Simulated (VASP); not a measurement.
# ZrMo59S119 (a cell with a defect) in VASP: further runs

ZrMo59S119 (a cell with a defect) is run at these levels: PBE; tasks: single point.

Program: VASP 6.6.1. These are calculated values, not measurements. Logs are shortened: lines on timing, memory, paths and dates and some standing lists are left out, and cuts for length are marked.

## Step 1: The cell of the first run

The cell holds a defect, 179 atoms: a = 15.612 Å, b = 16.224 Å, c = 12.083 Å, α = 90.00°, β = 90.00°, γ = 90.00°.

## Step 2: Single point, PBE

The input, INCAR:

```
SYSTEM = ZrMo59S119
  ALGO = Normal
  EDIFF = 1E-6
  ENCUT = 400
  GGA = PE
  GGA_COMPAT = .FALSE.
  ISIF = 2
  ISMEAR = -1
  LASPH = .TRUE.
  LCHARG = .FALSE.
  LREAL = Auto
  LUSENCCL = .FALSE.
  LWAVE = .FALSE.
  NBANDS = 871
  NELECT = 1550.0
  NELM = 120
  PREC = Accurate
  SIGMA = 0.01
```

The input, KPOINTS:

```
k-points
0
G
  1 1 1
  0 0 0
```

The input, POSCAR:

```
ZrMo59S119
1.0
   15.6116446600      0.0000001400      0.0000000000
   -0.0000001500     16.2240970400      0.0000000000
    0.0000000000      0.0000000000     12.0827026900
Mo S Zr
59 119 1
Direct
   -0.0005258874      0.2216830306      0.2513039572
    0.1002305037      0.0546316990      0.2513872995
   -0.0000976184      0.1110171491      0.7513506897
    0.0997420243      0.2776418913      0.7513701390
    0.0001014040      0.5553793211      0.2507954617
    0.0981390553      0.3878879035      0.2506310945
[... 171 lines left out ...]
    0.9021843917      0.9448054234      0.1210429519
    0.6053131677      0.5525867414      0.2452983472
```

Potentials or basis: VASP PAW PBE potentials, release 64 (Mo_sv, S, Zr_sv).

Launch:

```bash
> cat potpaw_PBE.64/Mo_sv/POTCAR potpaw_PBE.64/S/POTCAR potpaw_PBE.64/Zr_sv/POTCAR > POTCAR
> mpirun -np 1 vasp_gam > vasp.out
```

OUTCAR:

```text
SYSTEM = ZrMo59S119
   EDIFF = 1E-6
   ENCUT = 400
   GGA = PE
   ISIF = 2
   ISMEAR = -1
   LASPH = .TRUE.
   LREAL = Auto
   NELECT = 1550.0
   NELM = 120
   PREC = Accurate

 ion  position               nearest neighbor table
   1  0.999  0.222  0.251-  67 2.38  63 2.38  66 2.39  62 2.39 162 2.39 158 2.39  49 3.10   6 3.11
                            48 3.11  13 3.11   2 3.13  53 3.13
   2  0.100  0.055  0.251-  90 2.39  86 2.39  83 2.39  79 2.39  66 2.39  62 2.39  13 3.10   9 3.10
                            49 3.11  14 3.11  21 3.12   1 3.13
   3  1.000  0.111  0.751- 160 2.39 156 2.39  64 2.39  60 2.39  65 2.39  61 2.39  59 3.12   4 3.12
                            50 3.12  15 3.12  12 3.12  51 3.13
   4  0.100  0.278  0.751-  64 2.39  88 2.39  60 2.39  73 2.39  84 2.39  69 2.39   3 3.12  19 3.12
                            51 3.12  16 3.12   7 3.12  15 3.12
   5  0.000  0.555  0.251- 170 2.38  71 2.38  75 2.39 166 2.39  74 2.39  70 2.40  17 3.08  52 3.08
                             6 3.12  57 3.12  10 3.12  53 3.13
   6  0.098  0.388  0.251-  98 2.38  94 2.38  74 2.39  67 2.39  70 2.39  63 2.39   1 3.11  53 3.11
                            18 3.11   5 3.12  17 3.12  13 3.13
   7  1.000  0.444  0.751-  72 2.39  73 2.39  69 2.39 168 2.39  68 2.39 164 2.39  51 3.12  54 3.12
                            55 3.12  19 3.12   8 3.12   4 3.12
   8  0.100  0.611  0.751-  81 2.39  96 2.39  77 2.39  92 2.39  68 2.39  72 2.39  11 3.12  19 3.12
                            23 3.12   7 3.12  55 3.12  20 3.13
   9  0.002  0.889  0.252-  83 2.39  79 2.39  82 2.39  78 2.39 174 2.39 178 2.39   2 3.10  57 3.11
                            56 3.11  21 3.12  10 3.12  49 3.13
  10  0.101  0.722  0.251-  82 2.39  78 2.39  71 2.39  75 2.39 102 2.39 106 2.39  17 3.09  57 3.11
                             5 3.12   9 3.12  21 3.13  22 3.15
  11  0.000  0.778  0.751-  76 2.39  80 2.39 176 2.39 172 2.39  81 2.39  77 2.39  12 3.12  55 3.12
                             8 3.12  58 3.12  23 3.12  59 3.12
  12  0.100  0.944  0.751-  80 2.39  76 2.39  61 2.39  65 2.39 104 2.39 100 2.39  15 3.12  11 3.12
                            24 3.12  59 3.12  23 3.12   3 3.12
  13  0.198  0.221  0.251-  91 2.38  87 2.39  90 2.39  86 2.39  67 2.39  63 2.39  18 3.09   2 3.10
                             1 3.11  14 3.11  25 3.12   6 3.13
  14  0.300  0.055  0.251- 103 2.39 107 2.39 114 2.39  90 2.39  86 2.39 110 2.39  33 3.09  25 3.09
                             2 3.11  13 3.11  21 3.11  26 3.13
  15  0.200  0.111  0.751-  65 2.39  61 2.39  89 2.39  88 2.39  84 2.39  85 2.39  12 3.12  16 3.12
                             3 3.12  27 3.12  24 3.12   4 3.12
  16  0.300  0.278  0.751- 112 2.39 108 2.39  97 2.39  84 2.39  88 2.39  93 2.39  27 3.12  15 3.12
                            19 3.12  28 3.12   4 3.12  31 3.12
  17  0.197  0.555  0.249-  75 2.37  71 2.39  95 2.39  98 2.40  94 2.41  99 2.41  29 3.00   5 3.08
                            10 3.09   6 3.12  22 3.15  18 3.16
  18  0.298  0.386  0.250-  91 2.38 118 2.39  87 2.39  98 2.39  94 2.40 121 2.40  29 3.04  13 3.09
                            25 3.11   6 3.11  30 3.12  17 3.16
  19  0.200  0.444  0.751-  97 2.39  96 2.39  92 2.39  93 2.39  73 2.39  69 2.39   4 3.12  16 3.12
                             8 3.12   7 3.12  31 3.12  20 3.13
  20  0.300  0.611  0.751- 105 2.39 101 2.39  92 2.39 119 2.39  96 2.39 116 2.39  31 3.12  32 3.12
                            23 3.12  35 3.12   8 3.13  19 3.13
  21  0.201  0.889  0.251- 103 2.39  83 2.39 107 2.39  79 2.39 102 2.39 106 2.39  33 3.09  14 3.11
                             9 3.12   2 3.12  10 3.13  22 3.15
[... 193 lines left out ...]
 177  0.802  0.780  0.121-  56 2.38  45 2.39  57 2.39
 178  0.902  0.945  0.121-  56 2.39  49 2.39   9 2.39
 179  0.605  0.553  0.245- 122 2.37 145 2.46 146 2.46 141 2.47 142 2.47  41 3.08  52 3.08  30 3.18
                            45 3.18  34 3.37  29 3.37

  LATTYP: Found a simple orthorhombic cell.
 ALAT       =    12.0827026900
 B/A-ratio  =     1.2920656132
 C/A-ratio  =     1.3427539729

  Lattice vectors:

 A1 = (   0.0000000000,   0.0000000000,  12.0827026900)
 A2 = (  15.6116446600,   0.0000001400,   0.0000000000)
 A3 = (  -0.0000001500,  16.2240970400,   0.0000000000)

Analysis of symmetry for initial positions (statically):
=====================================================================
 Subroutine PRICEL returns:
 Original cell was already a primitive cell.

 Routine SETGRP: Setting up the symmetry group for a
 simple orthorhombic supercell.

 Subroutine GETGRP returns: Found  1 space group operations
 (whereof  1 operations were pure point group operations)
 out of a pool of  8 trial point group operations.

The static configuration has the point symmetry C_1 .

Analysis of symmetry for dynamics (positions and initial velocities):
=====================================================================
 Subroutine PRICEL returns:
 Original cell was already a primitive cell.

 Routine SETGRP: Setting up the symmetry group for a
 simple orthorhombic supercell.

 Subroutine GETGRP returns: Found  1 space group operations
 (whereof  1 operations were pure point group operations)
 out of a pool of  8 trial point group operations.

The dynamic configuration has the point symmetry C_1 .

 Subroutine INISYM returns: Found  1 space group operations
 (whereof  1 operations are pure point group operations),
 and found     1 'primitive' translations

----------------------------------------------------------------------------------------

                                     Primitive cell

  volume of cell :    3060.3654

  direct lattice vectors                    reciprocal lattice vectors
    15.611644660  0.000000140  0.000000000     0.064054750  0.000000001 -0.000000000
    -0.000000150 16.224097040  0.000000000    -0.000000001  0.061636712  0.000000000
     0.000000000  0.000000000 12.082702690     0.000000000 -0.000000000  0.082762940

  length of vectors
    15.611644660 16.224097040 12.082702690     0.064054750  0.061636712  0.082762940

  position of ions in fractional coordinates (direct lattice)
     0.999474113  0.221683031  0.251303957
     0.100230504  0.054631699  0.251387300
     0.999902382  0.111017149  0.751350690
     0.099742024  0.277641891  0.751370139
     0.000101404  0.555379321  0.250795462
     0.098139055  0.387887904  0.250631095
[... 103 lines left out ...]
     0.399733670  0.110389129  0.381476406
     0.498722409  0.276116811  0.380640749
   k-points           NKPTS =      1   k-points in BZ     NKDIM =      1   number of bands    NBANDS=    871
   number of dos      NEDOS =    301   number of ions     NIONS =    179
   total plane-waves  NPLWV = 933120
   dimension x,y,z NGX =   108 NGY =  108 NGZ =   80
   dimension x,y,z NGXF=   216 NGYF=  216 NGZF=  160
   ions per type =              59 119   1
   NGX,Y,Z   is equivalent  to a cutoff of  11.50, 11.07, 11.01 a.u.
   NGXF,Y,Z  is equivalent  to a cutoff of  23.00, 22.13, 22.01 a.u.
 SYSTEM =  ZrMo59S119
   PREC   = accura    normal or accurate (medium, high low for compatibility)
   ISTART =      0    job   : 0-new  1-cont  2-samecut
   ICHARG =      2    charge: 1-file 2-atom 10-const
   ISPIN  =      1    spin polarized calculation?
   LNONCOLLINEAR =      F non collinear calculations
   LSORBIT =      F    spin-orbit coupling
   LASPH  =      T    aspherical Exc in radial PAW
   ENCUT  =  400.0 eV  29.40 Ry    5.42 a.u.  25.46 26.46 19.70*2*pi/ulx,y,z
   NELM   =    120;   NELMIN=  2; NELMDL= -5     # of ELM steps
   EDIFF  = 0.1E-05   stopping-criterion for ELM
   LREAL  =      T    real-space projection
   EDIFFG = 0.1E-04   stopping-criterion for IOM
   NSW    =      0    number of steps for IOM
[... 5 lines left out ...]
   TEBEG  =    0.0;   TEEND  =   0.0 temperature during run
   PSTRESS=    0.0 pullay stress
   NELECT =    1550.0000    total number of electrons
   NUPDOWN=      -1.0000    fix difference up-down
   EMIN   =  10.00;   EMAX   =-10.00  energy-range for DOS
   EFERMI =   0.00;   METHOD = LEGACY
   ISMEAR =    -1;   SIGMA  =   0.01  broadening in eV -4-tet -1-fermi 0-gaus
   EFERMI_NEDOS =   21; number of points for ismear=-14 and -15
   IALGO  =     38    algorithm
   IMIX   =      4    mixing-type and parameters
     AMIX     =   0.40;   BMIX     =  1.00
     AMIX_MAG =   1.60;   BMIX_MAG =  1.00
  volume/ion in A,a.u.               =      17.10       115.38
  Fermi-wavevector in a.u.,A,eV,Ry     =   1.304951  2.466000 23.169332  1.702898
  Thomas-Fermi vector in A             =   2.435853
   LORBIT       =      0    0 simple, 1 ext, 2 COOP (PROOUT), +10 PAW based schemes
   GGA     = PE    functional components
   LHFCALC =     F    Hartree Fock is set to
   AEXX    =    0.0000 exact exchange contribution
   IVDW    =     0    specifies the selected vdW correction
   LEPSILON=     F    determine dielectric tensor
   LRPA    =     F    only Hartree local field effects (RPA)
 non-spin polarized calculation
  energy-cutoff  :      400.00
  volume of cell :     3060.37
 maximum number of plane-waves:     27791
 NGX is ok and might be reduce to   108
   NGX = 51   NGY = 53   NGZ = 39

 number of electron    1550.0000281 magnetization

 Free energy of the ion-electron system (eV)
  ---------------------------------------------------
  ext. energy  EPLUGINS =         0.00000000
  ---------------------------------------------------
  free energy    TOTEN  =     -1310.09597282 eV

  energy without entropy =    -1310.09597280  energy(sigma->0) =    -1310.09597281

 E-fermi :   7.6903     XC(G=0): -11.0646

 val. band max:        7.5102518673   @ k =   0.0000   0.0000   0.0000
 cond. band min:       7.8698160781   @ k =   0.0000   0.0000   0.0000
 fundamental gap:      0.3595642108
 Fermi energy:         7.6903289074

 k-point     1 :       0.0000    0.0000    0.0000
  band No.  band energies     occupation
      1     -53.4972      2.00000
      2     -53.4393      2.00000
      3     -53.4317      2.00000
      4     -53.4195      2.00000
      5     -53.4171      2.00000
      6     -53.4052      2.00000
[... 779 lines left out ...]
    786       9.1628      0.00000
    787       9.1994      0.00000
 [bands above 787 left out]

------------------------ aborting loop because EDIFF is reached ----------------------------------------

  FORCE on cell =-STRESS in cart. coord.  units (eV):
  Direction    XX          YY          ZZ          XY          YZ          ZX
  --------------------------------------------------------------------------------------
  -------------------------------------------------------------------------------------
  Total      115.2830104    117.0268797     56.1091030      1.3493838     -0.3485292      0.4672072
  in kB       60.3535206     61.2664795     29.3745097      0.7064360     -0.1824637      0.2445946
  external PRESSURE =      50.3315033 kB  Pullay stress =       0.0000000 kB

 VOLUME and BASIS-vectors are now :
 -----------------------------------------------------------------------------
  energy-cutoff  :      400.00
  volume of cell :     3060.37
      direct lattice vectors                 reciprocal lattice vectors
    15.611644660  0.000000140  0.000000000     0.064054750  0.000000001 -0.000000000
    -0.000000150 16.224097040  0.000000000    -0.000000001  0.061636712  0.000000000
     0.000000000  0.000000000 12.082702690     0.000000000 -0.000000000  0.082762940

 POSITION                                       TOTAL-FORCE (eV/Angst)
 -----------------------------------------------------------------------------------
     15.60343      3.59661      3.03643         0.003785      0.004110     -0.002432
      1.56476      0.88635      3.03744         0.000280      0.013415     -0.000905
     15.61012      1.80115      9.07835        -0.000263      0.000835     -0.001124
      1.55714      4.50449      9.07858         0.002523      0.001736     -0.001303
      0.00158      9.01053      3.03029         0.012571      0.000882     -0.012440
      1.53211      6.29313      3.02830         0.021924      0.018127     -0.012031
[... 171 lines left out ...]
     14.08458     15.32861      1.46253        -0.020536     -0.006350      0.016763
      9.44993      8.96522      2.96387        -0.061821      0.036712      0.014745
 -----------------------------------------------------------------------------------
    total drift:                                0.006269      0.006171     -0.003790

  FREE ENERGIE OF THE ION-ELECTRON SYSTEM (eV)
  ---------------------------------------------------
  free  energy   TOTEN  =     -1310.0959728154 eV

  energy  without entropy=    -1310.0959728032  energy(sigma->0) =    -1310.09597281
```

It took 4.6 min on 1 × NVIDIA H100 80GB with 1 thread of AMD EPYC 7R13 (Zen 3), shared host; peak memory 2.5 GiB.

Results:

```
Free energy   : -1310.0960 eV
Largest force : 0.914 eV/Å
```

Caveat: the k points lie up to 0.52 Å⁻¹ apart; the cell carries a net charge on a neutralising background, which shifts energy and pressure; the cell is charged against a uniform background, so pressure and absolute levels hang on convention.

## Step 3: Single point, PBE

The input, INCAR:

```
  ALGO = Normal
  EDIFF = 1E-6
  ENCUT = 400
  GGA = PE
  GGA_COMPAT = F
  ISIF = 2
  ISMEAR = -1
  LASPH = T
  LCHARG = T
  LELF = T
  LREAL = Auto
  LUSENCCL = F
  LVHAR = T
  LWAVE = F
  NBANDS = 871
  NELECT = 1550.0
  NELM = 120
  PREC = Accurate
  SIGMA = 0.01
```

The input, KPOINTS:

```
k-points
0
Gamma
  1 1 1
```

The input, POSCAR:

```
ZrMo59S119
1.0
   15.6116446600      0.0000001400      0.0000000000
   -0.0000001500     16.2240970400      0.0000000000
    0.0000000000      0.0000000000     12.0827026900
Mo S Zr
59 119 1
Direct
   -0.0000678959      0.2220320793      0.2491279540
    0.1000747866      0.0555649405      0.2495474793
    0.0000256870      0.1110755191      0.7507289745
    0.1000998982      0.2777768140      0.7509257020
    0.0008632072      0.5556985377      0.2495826536
    0.0999257344      0.3890721912      0.2489086322
[... 171 lines left out ...]
    0.9000615533      0.9439714787      0.1200977163
    0.6004504514      0.5547871104      0.2535333425
```

Potentials or basis: VASP PAW PBE potentials, release 64 (Mo_sv, S, Zr_sv).

Launch:

```bash
> cat potpaw_PBE.64/Mo_sv/POTCAR potpaw_PBE.64/S/POTCAR potpaw_PBE.64/Zr_sv/POTCAR > POTCAR
> mpirun -np 1 vasp_gam > vasp.out
```

OUTCAR:

```text
EDIFF = 1E-6
   ENCUT = 400
   GGA = PE
   ISIF = 2
   ISMEAR = -1
   LASPH = T
   LREAL = Auto
   NELECT = 1550.0
   NELM = 120
   PREC = Accurate

 ion  position               nearest neighbor table
   1  1.000  0.222  0.249- 162 2.39  62 2.39 158 2.39  66 2.39  63 2.39  67 2.39  48 3.12  53 3.12
                             2 3.12  13 3.12  49 3.12   6 3.13
   2  0.100  0.056  0.250-  66 2.39  62 2.39  79 2.39  86 2.39  83 2.39  90 2.39  14 3.12  21 3.12
                             9 3.12   1 3.12  49 3.12  13 3.13
   3  0.000  0.111  0.751-  64 2.39 160 2.39  65 2.39 156 2.39  61 2.39  60 2.39  59 3.12  50 3.12
                            12 3.12  51 3.12  15 3.12   4 3.12
[... 1274 lines left out ...]
  in kB       57.5334045     57.5916734     29.0748406     -0.1302855     -0.1144329      0.1158499
  external PRESSURE =      48.0666395 kB  Pullay stress =       0.0000000 kB

 VOLUME and BASIS-vectors are now :
 -----------------------------------------------------------------------------
  energy-cutoff  :      400.00
  volume of cell :     3060.37
      direct lattice vectors                 reciprocal lattice vectors
    15.611644660  0.000000140  0.000000000     0.064054750  0.000000001 -0.000000000
    -0.000000150 16.224097040  0.000000000    -0.000000001  0.061636712  0.000000000
     0.000000000  0.000000000 12.082702690     0.000000000 -0.000000000  0.082762940

 POSITION                                       TOTAL-FORCE (eV/Angst)
 -----------------------------------------------------------------------------------
     15.61058      3.60227      3.01014        -0.002005     -0.001375      0.003319
      1.56233      0.90149      3.01521         0.000451     -0.000794      0.001183
      0.00040      1.80210      9.07083        -0.000415      0.000770     -0.000314
      1.56272      4.50668      9.07321         0.000787      0.000279      0.000758
      0.01348      9.01571      3.01563        -0.001137     -0.002575      0.000831
      1.56000      6.31234      3.00749         0.002414      0.003689     -0.000460
[... 171 lines left out ...]
     14.05144     15.31508      1.45110         0.000315      0.000699      0.012251
      9.37402      9.00092      3.06337         0.006956     -0.023597     -0.035692
 -----------------------------------------------------------------------------------
    total drift:                               -0.000742      0.000470      0.002390

  FREE ENERGIE OF THE ION-ELECTRON SYSTEM (eV)
  ---------------------------------------------------
  free  energy   TOTEN  =     -1310.4408353240 eV

  energy  without entropy=    -1310.4395446845  energy(sigma->0) =    -1310.44019000
```

OSZICAR:

```text
N       E                     dE             d eps       ncg     rms          rms(c)
DAV:   1     0.195452812297E+05    0.19545E+05   -0.83439E+05  1942   0.148E+03
DAV:   2     0.729014354336E+03   -0.18816E+05   -0.18336E+05  2101   0.460E+02
[... 14 lines left out ...]
DAV:  17    -0.131044083107E+04    0.12877E-04   -0.98269E-04  2212   0.483E-02    0.140E-01
DAV:  18    -0.131044084838E+04   -0.17309E-04   -0.22378E-04  2188   0.213E-02    0.956E-02
DAV:  19    -0.131044084116E+04    0.72200E-05   -0.10817E-04  2220   0.138E-02    0.589E-02
DAV:  20    -0.131044083618E+04    0.49865E-05   -0.77937E-05  2276   0.132E-02    0.246E-02
DAV:  21    -0.131044083458E+04    0.15946E-05   -0.28928E-05  2188   0.778E-03    0.161E-02
DAV:  22    -0.131044083532E+04   -0.74149E-06   -0.44392E-06  1644   0.265E-03
   1 F= -.13104408E+04 E0= -.13104402E+04  d E =-.129064E-02
```

stdout:

```text
Offloading initialized ...    1 GPUs detected
 POSCAR found type information on POSCAR MoS Zr
 POSCAR found :  3 types and     179 ions
 scaLAPACK will be used selectively (only on CPU)
 LDA part: xc-table for (Slater+PW92), standard interpolation
 POSCAR, INCAR and KPOINTS ok, starting setup
 FFT: planning ... GRIDC
 FFT: planning ... GRID_SOFT
 FFT: planning ... GRID
 WAVECAR not read
 entering main loop
 the old and the new charge density differ
 old charge density:  1552.00000 new 1550.00003
    0.195E+02
```

Wall time 5.8 min (1 × NVIDIA H100 80GB with 1 thread of AMD EPYC 7R13 (Zen 3), shared host); peak memory 2.5 GiB.

Results:

```
Free energy   : -1310.4408 eV
Largest force : 0.043 eV/Å
```

Caveat: the k points lie up to 0.52 Å⁻¹ apart; the cell carries a net charge on a neutralising background, which shifts energy and pressure; the cell is charged against a uniform background, so pressure and absolute levels hang on convention.
